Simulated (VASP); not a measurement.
Input of a VASP 6.6.1 run:

The input INCAR:

```
PREC = Accurate
ENCUT = 520
EDIFF = 1E-7
ISMEAR = -1
SIGMA = 0.05
LREAL = False
LASPH = True
NELM = 60
ALGO = Normal
ISIF = 2
LWAVE = False
LCHARG = False
GGA = PE
NBANDS = 28
```

Contents of KPOINTS:

```
regular mesh
0
Gamma
  14 14 8
```

File POSCAR:

```
InF
1.0
    3.6442862491      0.0000000000      0.0000000000
   -1.8221431245      3.1560444703      0.0000000000
    0.0000000000      0.0000000000      8.9050906643
In F
2 2
Direct
    0.3333333333      0.6666666667      0.0088071711
    0.6666666667      0.3333333333      0.5088071711
    0.3333333333      0.6666666667      0.3671928289
    0.6666666667      0.3333333333      0.8671928289
```

Potentials or basis: VASP PAW PBE potentials, release 64 (In_d, F).

Command:

```console
$ cat potpaw_PBE.64/In_d/POTCAR potpaw_PBE.64/F/POTCAR > POTCAR
$ mpirun -np 1 vasp_std > vasp.out
```

Predict the band gap on the k mesh.

1.62 eV (least direct gap 1.83 eV).

Estimate the pressure.

-0.1 GPa.

Predict the largest force.

0.017 eV/Å.

Forces on the atoms (eV/Å):
```
In   0.000  0.000  0.017
In   0.000  0.000  0.017
F    0.000  0.000 -0.017
F    0.000  0.000 -0.017
```

Caveat: spin-orbit coupling is left out, which moves the levels of the heavy elements. A k mesh can miss the band edges.

Run time: the PBE single point behind this (4 atoms in its input) took 2.9 min of wall time on one MPI rank of Intel Xeon 6975P-C (Granite Rapids). The host was shared with other jobs.
